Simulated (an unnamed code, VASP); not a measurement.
**Two plane-wave programs on Cu3O2**

```
Cu O
1.0
    -2.07400    2.07400    3.86650
     2.07400   -2.07400    3.86650
     2.07400    2.07400   -3.86650
Cu O
3 2
Direct
  0.25000 0.75000 0.50000
  0.75000 0.25000 0.50000
  0.00000 0.00000 0.00000
  0.00000 0.50000 0.50000
  0.50000 0.00000 0.50000
```

Alike in both runs: task single point; functional PBE; k mesh 14 × 14 × 14; occupations gaussian, width 0.15 eV; no spin polarisation.

```csv
,VASP,unnamed code
version,VASP 6.6.1,unnamed code
potentials or method,"VASP PAW PBE potentials, release 64 (Cu, O)","scalar-relativistic, plane waves, PAW"
plane-wave cutoff (eV),520,520
valence electrons in the cell,45,69
```

```csv
,VASP,unnamed code,unnamed code less VASP
gap on the k mesh at the Fermi level (eV),none,none,-
pressure (GPa),-10.7,-11.2,-0.50
"traceless stress, the component that is largest in VASP (GPa)",-9.51,-9.90,-0.384
```

A gap of «none» marks a metal or a gap that the smearing closes. The functional is the same, so the differences come from potentials, cutoffs and numerics. VASP's potentials hold 45 valence electrons a cell and the unnamed code's 69, so a difference there can come from the potentials and not from the codes.

Cost of the runs:

- unnamed code: 17 s of wall time on 4 threads of an Arm Neoverse V2, started by `dft run input.yaml --threads 4 --pin off --max-ram 8192MiB --backend cpu --events-out ev --progress --plain --runs-dir out`.

Each run was timed once on a shared host, so it is rough. A time includes anything else that the run computed. The unnamed code was a development build.
